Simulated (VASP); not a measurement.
A run of VASP 6.6.1 is set up as follows.

File INCAR:

```
SYSTEM = Ge
  PREC = Accurate
  ENCUT = 520
  EDIFF = 1E-7
  ISMEAR = -1
  SIGMA = 0.15
  LREAL = .False.
  LASPH = .True.
  NELM = 80
  ALGO = Normal
  ISIF = 2
  LWAVE = .False.
  LCHARG = .False.
  GGA = PS
  NBANDS = 36
```

KPOINTS

```
Automatic mesh
0
Gamma
  7 7 4
  0 0 0
```

File POSCAR:

```
Ge
1.0
    4.0027335170      0.0000000000      0.0000000000
   -2.0013667585      3.4664689103      0.0000000000
    0.0000000000      0.0000000000      6.5835665588
Ge
4
Direct
    0.6666666667      0.3333333333      0.0626747263
    0.3333333333      0.6666666667      0.5626747263
    0.6666666667      0.3333333333      0.4373252737
    0.3333333333      0.6666666667      0.9373252737
```

Potentials or basis: VASP PAW PBE potentials, release 64 (Ge_d).

Launch:

```console
$ cat potpaw_PBE.64/Ge_d/POTCAR > POTCAR
$ mpirun -np 1 vasp_std > vasp.out
```

Problem. Predict the band gap on the k mesh.

Solution. 0.06 eV (least direct gap 0.14 eV).

Problem. Estimate the largest force.

Solution. 0.003 eV/Å.

Forces in eV/Å, atoms in the order of the input:
```
Ge   0.000  0.000  0.003
Ge   0.000  0.000  0.003
Ge   0.000  0.000 -0.003
Ge   0.000  0.000 -0.003
```

Caveat: the PAW data sets were made with another functional, which shifts forces and pressure a little. A k mesh can miss the band edges.

Timing: the PBEsol single point behind this (4 atoms in its input) needed 66 s on one MPI rank of Intel Xeon Platinum 8488C (Sapphire Rapids). The host was shared, so the time is rough.
